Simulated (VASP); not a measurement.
A run of VASP 6.6.1 is set up as follows.

File POSCAR:

```
LiNbO3
1.0
    2.5298791734      1.4606264218      4.4196557871
   -2.5298791734      1.4606264218      4.4196557871
    0.0000000000     -2.9212528436      4.4196557870
Li Nb O
2 2 6
Direct
    0.3572253342      0.3572253342      0.3572253342
    0.6427746658      0.6427746658      0.6427746658
    0.1408362112      0.1408362112      0.1408362112
    0.8591637888      0.8591637888      0.8591637888
    0.5588898675      0.9515128953      0.2340677394
    0.2340677394      0.5588898675      0.9515128953
    0.9515128953      0.2340677394      0.5588898675
    0.4411101325      0.0484871047      0.7659322606
    0.7659322606      0.4411101325      0.0484871047
    0.0484871047      0.7659322606      0.4411101325
```

File INCAR.step1:

```
PREC = Accurate
ENCUT = 520
ISMEAR = 0
SIGMA = 0.02
LREAL = F
LASPH = T
NELM = 60
NBANDS = 45
GGA = PE
ALGO = Normal
EDIFF = 1E-4
LWAVE = T
LCHARG = F
```

INCAR.step2

```
PREC = Accurate
ENCUT = 520
EDIFF = 1E-6
ISMEAR = 0
SIGMA = 0.02
LREAL = F
LASPH = T
NELM = 60
ALGO = Normal
ISIF = 2
LWAVE = F
LCHARG = F
METAGGA = R2SCAN
LMIXTAU = T
NBANDS = 45
ISTART = 1
```

KPOINTS

```
regular mesh
0
Gamma
  6 6 6
```

Potentials or basis: VASP PAW PBE potentials, release 64 (Li_sv, Nb_sv, O).

The run is started by

```bash
$ cat potpaw_PBE.64/Li_sv/POTCAR potpaw_PBE.64/Nb_sv/POTCAR potpaw_PBE.64/O/POTCAR > POTCAR
$ cp INCAR.step1 INCAR
$ mpirun -np 1 vasp_std > vasp.out
$ cp INCAR.step2 INCAR
$ mpirun -np 1 vasp_std > vasp.out
```

Q: What does it give for the band gap on the k mesh?

A: 4.34 eV (least direct gap 4.37 eV).

Q: Predict the largest force.

A: 0.038 eV/Å.

Forces on the atoms (eV/Å):
```
Li   0.000  0.000 -0.009
Li   0.000  0.000  0.009
Nb   0.000  0.000  0.019
Nb   0.000  0.000 -0.019
O   -0.011 -0.024  0.028
O    0.026  0.003  0.028
O   -0.015  0.021  0.028
O    0.011  0.024 -0.028
O   -0.026 -0.003 -0.028
O    0.015 -0.021 -0.028
```

Caveat: the PAW data sets were made with another functional, which shifts forces and pressure a little. A k mesh can miss the band edges.

Time and hardware: the r2SCAN single point behind this (10 atoms in its input) took 9.3 min of wall time on one MPI rank of Intel Xeon 6975P-C (Granite Rapids). The host was shared with other jobs, which can slow a run.
